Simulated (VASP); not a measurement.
# Ti7SiO15 (a cell with a defect) in VASP: a series of runs, part 2 of 2

VASP 6.6.1. Earlier steps stand in the parts before.

## (4) Single point, PBE

The input, INCAR:

```
SYSTEM = Ti7SiO15
PREC = Accurate
ENCUT = 520
EDIFF = 1E-6
ISMEAR = -1
SIGMA = 0.01
LREAL = .False.
LASPH = .True.
NELM = 120
ALGO = Normal
ISIF = 2
LWAVE = .False.
LCHARG = .False.
GGA = PE
NBANDS = 106
GGA_COMPAT = .False.
```

The input, KPOINTS:

```
Automatic mesh
0
Gamma
  1 1 1
  0.25 0.25 0.25
```

The input, POSCAR:

```
Ti7SiO15
1.0
    4.6435389800      4.6435389800      0.0000000000
   -4.6435389800      4.6435389800      0.0000000000
    0.0000000000      0.0000000000      5.9273749100
Ti Si O
7 1 15
Direct
   -0.0034273428      0.4883910762      0.0004575381
    0.5020382105      0.0468685632     -0.0345542509
   -0.0071468120     -0.0060043644      0.2382926711
   -0.0129875081      0.4825341210      0.5013723689
    0.4942960552     -0.0073713175      0.4708519441
   -0.0010133435     -0.0167836429      0.7385227131
    0.4959526581      0.4731584056      0.7556053174
    0.4414834265      0.5002887905      0.3073266037
    0.1967399227      0.5064666217      0.2642932198
    0.6961285377      0.0048040945      0.2358823292
    0.0035422336      0.1936913858     -0.0001896286
    0.0007569658      0.8028822448      0.0019870516
    0.5228870718      0.4896292483      0.0554125570
    0.3089408760      0.0096439376      0.2340592625
    0.8288124675      0.4917796555      0.2609548111
    0.2085166086      0.4969108712      0.7695470709
    0.6976355779     -0.0005340754      0.7444764448
    0.0076358786      0.1904337411      0.5078072580
    0.5007437237      0.6859537550      0.4807087527
    0.0002911572      0.8029487889      0.4983151977
    0.4927735096      0.3048801800      0.4724966857
    0.3111620267     -0.0163836247      0.7434550820
    0.8083633014      0.4980835759      0.7565846716
```

Potentials or basis: VASP PAW PBE potentials, release 64 (Ti_sv, Si, O).

Run with:

```bash
cat potpaw_PBE.64/Ti_sv/POTCAR potpaw_PBE.64/Si/POTCAR potpaw_PBE.64/O/POTCAR > POTCAR
mpirun -np 1 vasp_std > vasp.out
```

It took 4.3 min on 1 thread of Intel Xeon (Emerald Rapids), shared host; peak memory 0.37 GiB.

It converged, with:

| Property | Result |
| --- | --- |
| Free energy | -200.1349 eV |
| Pressure | 5.0 GPa |
| Largest force | 0.354 eV/Å |
| Band gap on the k mesh | 0.31 eV |

Forces on the atoms (eV/Å):
```
Ti  -0.052  0.076  0.233
Ti  -0.141  0.040  0.111
Ti   0.015  0.110  0.166
Ti  -0.101  0.179  0.288
Ti   0.039  0.008  0.040
Ti   0.030  0.163  0.125
Ti  -0.028  0.102  0.095
Si   0.048  0.058  0.115
O    0.086 -0.051 -0.022
O   -0.071 -0.020 -0.099
O    0.014 -0.021 -0.091
O    0.064 -0.089 -0.041
O   -0.012  0.004 -0.030
O    0.071 -0.119 -0.157
O   -0.036 -0.010 -0.176
O   -0.019 -0.066 -0.240
O    0.032 -0.066 -0.152
O    0.034 -0.097 -0.152
O   -0.058  0.039  0.083
O    0.064 -0.065 -0.085
O    0.119 -0.032 -0.001
O   -0.061 -0.005  0.024
O   -0.037 -0.139 -0.032
```

Stress tensor (GPa, compression positive):
```
 3.96  3.08 -1.21
 3.08  3.81  0.92
-1.21  0.92  7.12
```

Levels at points of the mesh, in eV from the valence-band top:
```tsv
k point	band 85	band 86	band 87	band 88	band 89	band 90	band 91	band 92	band 93	band 94
(0.25, 0.25, 0.25)	-3.01	-2.94	-2.84	-2.56	-0.01	0.36	0.51	0.66	0.70	0.77
```

## (5) Single point, PBE

The input, INCAR:

```
SYSTEM = Ti7SiO15
  PREC = Accurate
  ENCUT = 520
  EDIFF = 1E-6
  ISMEAR = -1
  SIGMA = 0.01
  LREAL = .FALSE.
  LASPH = .TRUE.
  NELM = 120
  ALGO = Normal
  ISIF = 2
  LWAVE = .FALSE.
  LCHARG = .TRUE.
  GGA = PE
  LELF = .TRUE.
  LVHAR = .TRUE.
  NELECT = 176.0
  NBANDS = 106
  GGA_COMPAT = .FALSE.
```

KPOINTS is that of step 4.

The input, POSCAR:

```
Ti7SiO15
1.0
    4.6435389800      4.6435389800      0.0000000000
   -4.6435389800      4.6435389800      0.0000000000
    0.0000000000      0.0000000000      5.9273749100
Ti Si O
7 1 15
Direct
   -0.0105886509      0.5130607314     -0.0030351671
    0.5204924607      0.0573254405      0.0073813518
    0.0072645261      0.0045768412      0.2571361589
   -0.0194821995      0.5090287823      0.4914563494
    0.4902198199     -0.0383008794      0.4992211072
    0.0063403701      0.0075893796      0.7578341654
    0.4890320333      0.4768165795      0.7242370518
    0.4436862202      0.4631992804      0.2827184834
    0.2001666252      0.5049262840      0.2478727140
    0.6934431719     -0.0079182884      0.2410936085
    0.0032478122      0.1975825494     -0.0043229440
   -0.0012576113      0.8067701294     -0.0034175443
    0.5078263332      0.3565942529      0.0344668759
    0.3153405723     -0.0007148044      0.2384131195
    0.8133714903      0.5011346372      0.2503964232
    0.2156271305      0.5079937388      0.7636296136
    0.6898817473      0.0064218472      0.7514773294
    0.0066609022      0.1973994584      0.4999695107
    0.4988577815      0.6634335983      0.4578245659
    0.0035579463      0.8069927405      0.4958003589
    0.4874426343      0.2928993277      0.4870363185
    0.3187297374     -0.0164304842      0.7563435053
    0.7965868422      0.5096736889      0.7503500831
```

Potentials or basis: VASP PAW PBE potentials, release 64 (Ti_sv, Si, O).

Run with:

```bash
cat potpaw_PBE.64/Ti_sv/POTCAR potpaw_PBE.64/Si/POTCAR potpaw_PBE.64/O/POTCAR > POTCAR
mpirun -np 1 vasp_std > vasp.out
```

OUTCAR:

```text
SYSTEM = Ti7SiO15
   PREC = Accurate
   ENCUT = 520
   EDIFF = 1E-6
   ISMEAR = -1
   LREAL = .FALSE.
   LASPH = .TRUE.
   NELM = 120
   ISIF = 2
   GGA = PE
   NELECT = 176.0

 ion  position               nearest neighbor table
   1  0.989  0.513  0.997-  15 1.90  12 1.93  23 1.93  16 2.03   9 2.03  11 2.07
   2  0.520  0.057  0.007-  10 1.84  17 1.91  14 1.96  13 1.97  22 2.05
   3  0.007  0.005  0.257-  18 1.92  20 1.92  11 2.00  12 2.02  14 2.03  10 2.06
   4  0.981  0.509  0.491-  15 1.80  23 1.95  20 1.96   9 2.04  18 2.05  16 2.23
   5  0.490  0.962  0.499-  22 1.90  14 1.94  19 1.97  17 2.01  10 2.04  21 2.18
   6  0.006  0.008  0.758-  11 1.88  12 1.94  18 1.97  20 2.04  22 2.06  17 2.08
   7  0.489  0.477  0.724-  16 1.82  21 1.85  19 2.00  13 2.00  23 2.04   8 2.64
   8  0.444  0.463  0.283-   9 1.64  21 1.67  13 1.68  19 1.71  15 2.45   7 2.64
   9  0.200  0.505  0.248-   8 1.64   1 2.03   4 2.04
  10  0.693  0.992  0.241-   2 1.84   5 2.04   3 2.06
  11  0.003  0.198  0.996-   6 1.88   3 2.00   1 2.07
  12  0.999  0.807  0.997-   1 1.93   6 1.94   3 2.02
  13  0.508  0.357  0.034-   8 1.68   2 1.97   7 2.00
  14  0.315  0.999  0.238-   5 1.94   2 1.96   3 2.03
  15  0.813  0.501  0.250-   4 1.80   1 1.90   8 2.45
  16  0.216  0.508  0.764-   7 1.82   1 2.03   4 2.23
  17  0.690  0.006  0.751-   2 1.91   5 2.01   6 2.08
  18  0.007  0.197  0.500-   3 1.92   6 1.97   4 2.05
  19  0.499  0.663  0.458-   8 1.71   5 1.97   7 2.00
  20  0.004  0.807  0.496-   3 1.92   4 1.96   6 2.04
  21  0.487  0.293  0.487-   8 1.67   7 1.85   5 2.18
  22  0.319  0.984  0.756-   5 1.90   2 2.05   6 2.06
  23  0.797  0.510  0.750-   1 1.93   4 1.95   7 2.04

  LATTYP: Found a simple tetragonal cell.
 ALAT       =     6.5669558029
 C/A-ratio  =     0.9026061828

  Lattice vectors:

 A1 = (   4.6435389800,   4.6435389800,   0.0000000000)
 A2 = (  -4.6435389800,   4.6435389800,   0.0000000000)
 A3 = (   0.0000000000,   0.0000000000,   5.9273749100)

Analysis of symmetry for initial positions (statically):
=====================================================================
 Subroutine PRICEL returns:
 Original cell was already a primitive cell.

 Routine SETGRP: Setting up the symmetry group for a
 simple tetragonal supercell.

 Subroutine GETGRP returns: Found  1 space group operations
 (whereof  1 operations were pure point group operations)
 out of a pool of 16 trial point group operations.

The static configuration has the point symmetry C_1 .

Analysis of symmetry for dynamics (positions and initial velocities):
=====================================================================
 Subroutine PRICEL returns:
 Original cell was already a primitive cell.

 Routine SETGRP: Setting up the symmetry group for a
 simple tetragonal supercell.

 Subroutine GETGRP returns: Found  1 space group operations
 (whereof  1 operations were pure point group operations)
 out of a pool of 16 trial point group operations.

The dynamic configuration has the point symmetry C_1 .

 Subroutine INISYM returns: Found  1 space group operations
 (whereof  1 operations are pure point group operations),
 and found     1 'primitive' translations

[... 92 lines left out ...]
            Coordinates               Weight
  0.250000  0.250000  0.250000      2.000000
 -0.250000  0.250000  0.250000      2.000000
 -0.250000 -0.250000  0.250000      2.000000
  0.250000 -0.250000  0.250000      2.000000
   k-points           NKPTS =      4   k-points in BZ     NKDIM =      4   number of bands    NBANDS=    106
   number of dos      NEDOS =    301   number of ions     NIONS =     23
   total plane-waves  NPLWV = 120000
   dimension x,y,z NGX =    50 NGY =   50 NGZ =   48
   dimension x,y,z NGXF=   100 NGYF=  100 NGZF=   96
   ions per type =               7   1  15
   NGX,Y,Z   is equivalent  to a cutoff of  12.66, 12.66, 13.46 a.u.
   NGXF,Y,Z  is equivalent  to a cutoff of  25.32, 25.32, 26.93 a.u.
 SYSTEM =  Ti7SiO15
   PREC   = accura    normal or accurate (medium, high low for compatibility)
   ISTART =      0    job   : 0-new  1-cont  2-samecut
   ICHARG =      2    charge: 1-file 2-atom 10-const
   ISPIN  =      1    spin polarized calculation?
   LNONCOLLINEAR =      F non collinear calculations
   LSORBIT =      F    spin-orbit coupling
   LASPH  =      T    aspherical Exc in radial PAW
   ENCUT  =  520.0 eV  38.22 Ry    6.18 a.u.  12.21 12.21 11.02*2*pi/ulx,y,z
   NELM   =    120;   NELMIN=  2; NELMDL= -5     # of ELM steps
   EDIFF  = 0.1E-05   stopping-criterion for ELM
   LREAL  =      F    real-space projection
   EDIFFG = 0.1E-04   stopping-criterion for IOM
   NSW    =      0    number of steps for IOM
   IBRION =     -1    ionic relax: 0-MD 1-quasi-New 2-CG
   NFREE  =      0    steps in history (QN), initial steepest desc. (CG)
   ISIF   =      2    stress and relaxation
   ISYM   =      2    0-nonsym 1-usesym 2-fastsym
   POTIM  = 0.5000    time-step for ionic-motion
   TEBEG  =    0.0;   TEEND  =   0.0 temperature during run
   PSTRESS=    0.0 pullay stress
   NELECT =     176.0000    total number of electrons
   NUPDOWN=      -1.0000    fix difference up-down
   EMIN   =  10.00;   EMAX   =-10.00  energy-range for DOS
   EFERMI =   0.00;   METHOD = LEGACY
   ISMEAR =    -1;   SIGMA  =   0.01  broadening in eV -4-tet -1-fermi 0-gaus
   EFERMI_NEDOS =   21; number of points for ismear=-14 and -15
   IALGO  =     38    algorithm
   IMIX   =      4    mixing-type and parameters
     AMIX     =   0.40;   BMIX     =  1.00
     AMIX_MAG =   1.60;   BMIX_MAG =  1.00
  volume/ion in A,a.u.               =      11.11        75.00
  Fermi-wavevector in a.u.,A,eV,Ry     =   1.445602  2.731792 28.432996  2.089766
  Thomas-Fermi vector in A             =   2.563766
   LORBIT       =      0    0 simple, 1 ext, 2 COOP (PROOUT), +10 PAW based schemes
   GGA     = PE    functional components
   LHFCALC =     F    Hartree Fock is set to
   AEXX    =    0.0000 exact exchange contribution
   IVDW    =     0    specifies the selected vdW correction
   LEPSILON=     F    determine dielectric tensor
   LRPA    =     F    only Hartree local field effects (RPA)
 non-spin polarized calculation
  energy-cutoff  :      520.00
  volume of cell :      255.62
 maximum number of plane-waves:      6869
 NGX is ok and might be reduce to    50
   NGX = 25   NGY = 25   NGZ = 23

 number of electron     175.9999992 magnetization

 Free energy of the ion-electron system (eV)
  ---------------------------------------------------
  ext. energy  EPLUGINS =         0.00000000
  ---------------------------------------------------
  free energy    TOTEN  =      -213.53094460 eV

  energy without entropy =     -213.53094460  energy(sigma->0) =     -213.53094460

 E-fermi :   4.2052     XC(G=0): -10.8238

 val. band max:        3.8530985113   @ k =  -0.2500  -0.2500   0.2500
 cond. band min:       6.0266870723   @ k =  -0.2500  -0.2500   0.2500
 fundamental gap:      2.1735885611
 Fermi energy:         4.2051920705

 k-point     1 :       0.2500    0.2500    0.2500
  band No.  band energies     occupation
      1     -53.0571      2.00000
      2     -52.8861      2.00000
      3     -52.7036      2.00000
      4     -52.4516      2.00000
      5     -52.4293      2.00000
      6     -52.3795      2.00000
[... 401 lines left out ...]
     99       7.2925      0.00000
    100       7.3461      0.00000
 [bands above 100 left out]

------------------------ aborting loop because EDIFF is reached ----------------------------------------

  FORCE on cell =-STRESS in cart. coord.  units (eV):
  Direction    XX          YY          ZZ          XY          YZ          ZX
  --------------------------------------------------------------------------------------
  -------------------------------------------------------------------------------------
  Total      -22.4127327    -21.5872859    -20.4636185     -1.3200256     -1.7111323      2.6374428
  in kB     -140.4801005   -135.3063072   -128.2633057     -8.2737494    -10.7251549     16.5311496
  external PRESSURE =    -134.6832378 kB  Pullay stress =       0.0000000 kB

 VOLUME and BASIS-vectors are now :
 -----------------------------------------------------------------------------
  energy-cutoff  :      520.00
  volume of cell :      255.62
      direct lattice vectors                 reciprocal lattice vectors
     4.643538980  4.643538980  0.000000000     0.107676495  0.107676495  0.000000000
    -4.643538980  4.643538980  0.000000000    -0.107676495  0.107676495  0.000000000
     0.000000000  0.000000000  5.927374910     0.000000000  0.000000000  0.168708748

 POSITION                                       TOTAL-FORCE (eV/Angst)
 -----------------------------------------------------------------------------------
      2.21195      6.97679      5.90938         0.051515     -0.018740      0.066575
      2.15073      2.68312      0.04375        -0.061672     -0.009157     -0.062629
      0.01248      0.05499      1.52414        -0.049638     -0.064385     -0.088916
      2.18938      6.91677      2.91305         0.051710      0.045590      0.099157
     -2.18933      6.74204      2.95907        -0.048012      0.042352     -0.000586
     -0.00580      0.06468      4.49197         0.009082     -0.037800     -0.079508
[... 15 lines left out ...]
     -3.08721      6.04728      4.48313        -0.063471      0.007371      0.055472
      1.33229      6.06567      4.44761         0.021657     -0.069679      0.011755
 -----------------------------------------------------------------------------------
    total drift:                               -0.000221     -0.000947     -0.000953

  FREE ENERGIE OF THE ION-ELECTRON SYSTEM (eV)
  ---------------------------------------------------
  free  energy   TOTEN  =      -213.5309445999 eV

  energy  without entropy=     -213.5309445999  energy(sigma->0) =     -213.53094460
```

Run time: 7.8 min. Hardware: 1 thread of Intel Xeon (Emerald Rapids), shared host; peak memory 0.37 GiB.

What came out:

```yaml
Free_energy: -213.5309 eV
Largest_force: 0.173 eV/Å
```

Forces in eV/Å, atoms in the order of the input:
```
Ti   0.052 -0.019  0.067
Ti  -0.062 -0.009 -0.063
Ti  -0.050 -0.064 -0.089
Ti   0.052  0.046  0.099
Ti  -0.048  0.042 -0.001
Ti   0.009 -0.038 -0.080
Ti   0.064  0.077  0.142
Si   0.057  0.075 -0.019
O   -0.004 -0.130 -0.053
O    0.003  0.103  0.058
O   -0.053  0.068  0.032
O    0.007  0.029  0.080
O   -0.015 -0.001  0.018
O    0.074 -0.079  0.016
O   -0.108 -0.019 -0.111
O   -0.086  0.016 -0.149
O    0.156 -0.053 -0.021
O   -0.056  0.069  0.017
O   -0.027  0.046 -0.049
O    0.006 -0.001  0.078
O    0.071 -0.095 -0.039
O   -0.063  0.007  0.055
O    0.022 -0.070  0.012
```

Levels at points of the mesh, in eV from the Fermi level:
```
           k point  band 86  band 87  band 88  band 89  band 90  band 91
(0.25, 0.25, 0.25)    -0.81    -0.69    -0.40     1.86     2.32     2.41
```

Caveat: the cell carries a net charge on a neutralising background, which shifts energy and pressure; the cell is charged against a uniform background, so pressure and absolute levels hang on convention.

## (6) Single point, LDA

The input, INCAR:

```
SYSTEM = Ti7SiO15
PREC = Accurate
ENCUT = 520
EDIFF = 1E-6
ISMEAR = -1
SIGMA = 0.01
LREAL = .FALSE.
LASPH = .TRUE.
NELM = 120
ALGO = Normal
ISIF = 2
LWAVE = .FALSE.
LCHARG = .TRUE.
LELF = .TRUE.
LVHAR = .TRUE.
NBANDS = 106
GGA_COMPAT = .FALSE.
```

KPOINTS is that of step 5.

The input, POSCAR:

```
Ti7SiO15
1.0
    4.6435389800      4.6435389800      0.0000000000
   -4.6435389800      4.6435389800      0.0000000000
    0.0000000000      0.0000000000      5.9273749100
Ti Si O
7 1 15
Direct
   -0.0076533300      0.4969752400      0.0041288000
    0.4999215200     -0.0782712800     -0.0282306000
    0.0051502200     -0.0017263000      0.2582239200
   -0.0145836800      0.5018326200      0.5031456100
    0.5074291700      0.0261232500      0.4708683100
    0.0035232900     -0.0008161800      0.7585694600
    0.4927437200      0.5238869700      0.7488114400
    0.4456461200      0.5267916700      0.2992106800
    0.2008831200      0.4890191600      0.2564079800
    0.6967928800     -0.0010124100      0.2393581800
    0.0029007200      0.1854362100      0.0000703700
   -0.0043165500      0.7920228300     -0.0056262600
    0.5106679800      0.6267331800      0.0521415700
    0.3106783800     -0.0079977600      0.2294877000
    0.8206219800      0.4899725900      0.2588027100
    0.2077509700      0.4873698000      0.7688774600
    0.6922209800     -0.0023541500      0.7431543200
    0.0058772400      0.1841355600      0.4989977100
    0.4916805500      0.7037137800      0.4884268000
    0.0025665900      0.7929302400      0.4995251200
    0.5004536300      0.3267615300      0.4607491800
    0.3089874400     -0.0096204900      0.7489055300
    0.7994977600      0.4809000900      0.7583419700
```

Potentials or basis: VASP PAW LDA potentials, release 64 (Ti_sv, Si, O).

Run with:

```bash
cat potpaw_LDA.64/Ti_sv/POTCAR potpaw_LDA.64/Si/POTCAR potpaw_LDA.64/O/POTCAR > POTCAR
mpirun -np 1 vasp_std > vasp.out
```

Wall time 3.7 min (1 thread of AMD EPYC 7R13 (Zen 3), shared host); peak memory 0.28 GiB.

Results (log left out):

* Free energy: -219.7340 eV
* Pressure: -9.7 GPa
* Largest force: 0.358 eV/Å
* Band gap on the k mesh: 0.15 eV

Forces on the atoms (eV/Å):
```
Ti   0.070  0.005  0.025
Ti   0.169  0.061 -0.086
Ti   0.028  0.036 -0.204
Ti   0.097 -0.017  0.018
Ti   0.110 -0.136  0.008
Ti   0.099 -0.010 -0.141
Ti  -0.168  0.252 -0.190
Si  -0.074  0.058  0.043
O   -0.219  0.081  0.047
O   -0.018 -0.233  0.002
O    0.055 -0.120  0.095
O   -0.101  0.167  0.078
O   -0.127 -0.091 -0.037
O    0.069  0.009  0.168
O    0.188  0.119 -0.099
O   -0.033 -0.024 -0.147
O   -0.047 -0.114  0.049
O    0.030 -0.039  0.126
O    0.064 -0.148 -0.007
O   -0.069  0.029  0.119
O   -0.025 -0.049  0.116
O   -0.040 -0.010  0.054
O   -0.057  0.174 -0.037
```

Stress tensor (GPa, compression positive):
```
 -9.41  -0.16  -0.38
 -0.16 -10.18   0.56
 -0.38   0.56  -9.41
```

Levels at points of the mesh, in eV from the valence-band top:
| k point | band 87 | band 88 | band 89 | band 90 | band 91 | band 92 |
| --- | --- | --- | --- | --- | --- | --- |
| (0.25, 0.25, 0.25) | -3.07 | -2.67 | -0.05 | 0.22 | 0.24 | 0.45 |

## (7) Summary

```csv
level,potentials or basis,cell,gap on the mesh (eV),pressure (GPa),largest force (eV/Å)
LDA,"VASP PAW LDA potentials, release 64 (Ti_sv, Si, O)","as given, atomic positions A",0.18,-9.2,0.31
PBE,"VASP PAW PBE potentials, release 64 (Ti_sv, Si, O)","as given, atomic positions B",0.31,5.0,0.35
LDA,"VASP PAW LDA potentials, release 64 (Ti_sv, Si, O)","as given, atomic positions C",0.15,-9.7,0.36
```

Alike in all rows: task single point; no spin polarisation; k mesh 1 × 1 × 1, shifted; cutoff (eV) 520; smearing fermi-dirac 0.01 eV.

Total energies depend on the potentials used, so only differences within one code and one set of settings carry meaning.
